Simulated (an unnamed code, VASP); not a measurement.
AlN in VASP and in the unnamed code

```xyz
8
Lattice="-1.6378 2.8368 0.0000 0.0000 0.0000 4.1006 4.9135 2.8368 0.0000" Properties=species:S:1:pos:R:3 pbc="T T T"
Al    0.0000    2.1392    3.0755
Al    1.6378    4.7280    3.0755
Al    1.6378    0.9456    1.0252
Al    3.2757    3.7824    1.0252
N     0.0000    1.8912    1.0252
N     1.6378    4.7280    1.0252
N     1.6378    0.9456    3.0755
N     3.2757    3.7824    3.0755
```

Alike in both runs: task single point; functional LDA; k mesh 8 × 6 × 4; occupations gaussian, width 0.05 eV; no spin polarisation.

```csv
,VASP,unnamed code
version,VASP 6.6.1,unnamed code
potentials or method,"VASP PAW LDA potentials, release 64 (Al, N)","scalar-relativistic, plane waves, PAW"
plane-wave cutoff (eV),520,420
valence electrons in the cell,32,32
```

|  | VASP | unnamed code | unnamed code less VASP |
| --- | --- | --- | --- |
| gap on the k mesh at the Fermi level (eV) | 3.48 | 3.48 | -0.006 |
| least direct gap on the mesh (eV) | 3.48 | 3.48 | -0.006 |
| pressure (GPa) | 4.3 | 3.6 | -0.72 |
| traceless stress, the component that is largest in VASP (GPa) | 11.37 | 11.02 | -0.346 |
| rms of the force components (eV/Å) | 1.901 | 1.867 | -0.0338 |

The unnamed code warns that its potentials were made for another functional, while VASP's fit it. LDA's correlation is that of Perdew and Zunger in VASP and of Perdew and Wang (1992) in the unnamed code. Atom by atom the forces differ by 0.035 eV/Å (rms over components).

How long it took:

- unnamed code: 10 s of wall time on 2 threads of an Arm Neoverse N1, started by `dft run input.yaml --threads 2 --pin off --max-ram 4096MiB --backend cpu --events-out ev --progress --plain --runs-dir out`.

Each run was timed once on a shared host, so it is rough. A run may also have computed things that aren't shown. The unnamed code was a development build. These times show the scale of the cost.
